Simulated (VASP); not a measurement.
# SiO2: single point with PBE

SiO2:

```
CELL_PARAMETERS angstrom
-2.64351 4.83862 4.46597
2.64351 -4.83862 4.46597
2.64351 4.83862 -4.46597
ATOMIC_POSITIONS crystal
Si 0.25961 0.84557 0.41404
Si 0.06847 0.15443 0.91404
Si 0.74039 0.15443 0.58596
Si 0.93153 0.84557 0.08596
O 0.50000 0.00000 0.50000
O 0.00000 0.00000 0.00000
O 0.79480 0.00000 0.29480
O 0.20520 0.50000 0.20520
O 0.20520 0.00000 0.70520
O 0.79480 0.50000 0.79480
O 0.86515 0.11515 0.75000
O 0.13485 0.88485 0.25000
```

| Item | Value |
| --- | --- |
| Program | VASP 6.6.1 |
| Task | single point |
| Functional | PBE |
| Potentials or basis | VASP PAW PBE potentials, release 64 (Si, O) |
| Cutoff | 520 eV |
| k mesh | 5 × 5 × 5 |
| Occupations | fermi-dirac, width 0.05 eV |
| Spin | no spin polarisation |

```yaml
Pressure: 0.0 GPa
Largest_force: 0.054 eV/Å
Band_gap_on_the_k_mesh: 5.38 eV
```

Forces on the atoms (eV/Å):
```
Si   0.000  0.044  0.032
Si   0.000  0.044 -0.032
Si   0.000 -0.044 -0.032
Si   0.000 -0.044  0.032
O    0.000  0.000  0.000
O    0.000  0.000  0.000
O    0.000  0.015  0.000
O    0.000 -0.015  0.000
O    0.000 -0.015  0.000
O    0.000  0.015  0.000
O    0.000  0.000  0.016
O    0.000  0.000 -0.016
```

Levels at points of the mesh, in eV from the valence-band top:
| k point | band 29 | band 30 | band 31 | band 32 | band 33 | band 34 | band 35 | band 36 |
| --- | --- | --- | --- | --- | --- | --- | --- | --- |
| (0.00, 0.00, 0.00) | -1.07 | -0.69 | -0.45 | 0.00 | 5.38 | 8.37 | 8.45 | 8.64 |

Run time: 5 min on 1 thread of Intel(R) Xeon(R) 6975P-C (Granite Rapids), on a shared host, peak memory 0.48 GiB.

A k mesh can miss the band edges.
